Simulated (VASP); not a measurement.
## Hf: relaxation of cell and atoms with PBEsol

Hf:

```
Hf
1.0
    -1.62945    1.62945    1.62945
     1.62945   -1.62945    1.62945
     1.62945    1.62945   -1.62945
Hf
1
Cartesian
  0.0000 0.0000 0.0000
```

This isn't the form of Hf at room conditions, which is hcp.

```json
{
  "Program": "VASP 6.6.1",
  "Task": "relaxation of cell and atoms",
  "Functional": "PBEsol",
  "Potentials or basis": "VASP PAW PBE potentials, release 64 (Hf_pv)",
  "Cutoff": "500 eV",
  "k mesh": "18 × 18 × 18",
  "Occupations": "gaussian, width 0.1 eV",
  "Spin": "no spin polarisation",
  "Target pressure": "30 GPa",
  "Dipole correction": "no",
  "Further INCAR settings": "ALGO = Normal; EDIFF = 1e-07; IBRION = 2; EDIFFG = -0.004; NSW = 70; ISIF = 3"
}
```

The relaxed volume is 17.29 Å³/atom and the relaxed cell is a = 2.821 Å, b = 2.821 Å, c = 2.821 Å, α = 109.47°, β = 109.47°, γ = 109.47°. The space group after relaxing (to 0.1 Å) is Im-3m (No. 229), the energy change on relaxing (the run minimises the enthalpy) is +3.7 meV/atom and the ionic steps are 3. The pressure after relaxing is 30.0 GPa and the band gap on the k mesh is zero (bands 5 and 6 overlap by 2.62 eV).

The path:
```
step  energy change (eV)  largest force (eV/Å)  pressure (GPa)  volume (Å³)
   1              0.0000                0.0000           29.78        17.31
   2              0.0114                0.0000           30.47        17.25
   3              0.0037                0.0000           30.00        17.29
```

Final structure:
```
Hf
1.0
    -1.62883    1.62883    1.62883
     1.62883   -1.62883    1.62883
     1.62883    1.62883   -1.62883
Hf
1
Direct
  0.00000 0.00000 0.00000
```

Levels at points of the mesh, in eV from the Fermi level:
```tsv
k point	band 2	band 3	band 4	band 5	band 6	band 7	band 8	band 9
(0.00, 0.00, 0.00)	-28.77	-28.77	-7.79	1.65	1.65	1.65	5.25	5.25
(0.50, 0.00, 0.00)	-29.35	-28.80	-4.30	-1.10	2.48	5.29	6.57	10.18
(0.50, 0.50, 0.50)	-30.03	-30.03	-3.91	-3.91	8.93	8.93	8.93	9.68
```

It took 36 s on 1 thread of Intel Xeon 8481C, with other jobs on the host, peak memory 0.17 GiB.

Caveat: the cell is relaxed towards a set pressure, so the run minimises the enthalpy, not the energy; the PAW data sets were made with another functional, which shifts forces and pressure a little; spin-orbit coupling is left out, which moves the levels of the heavy elements.
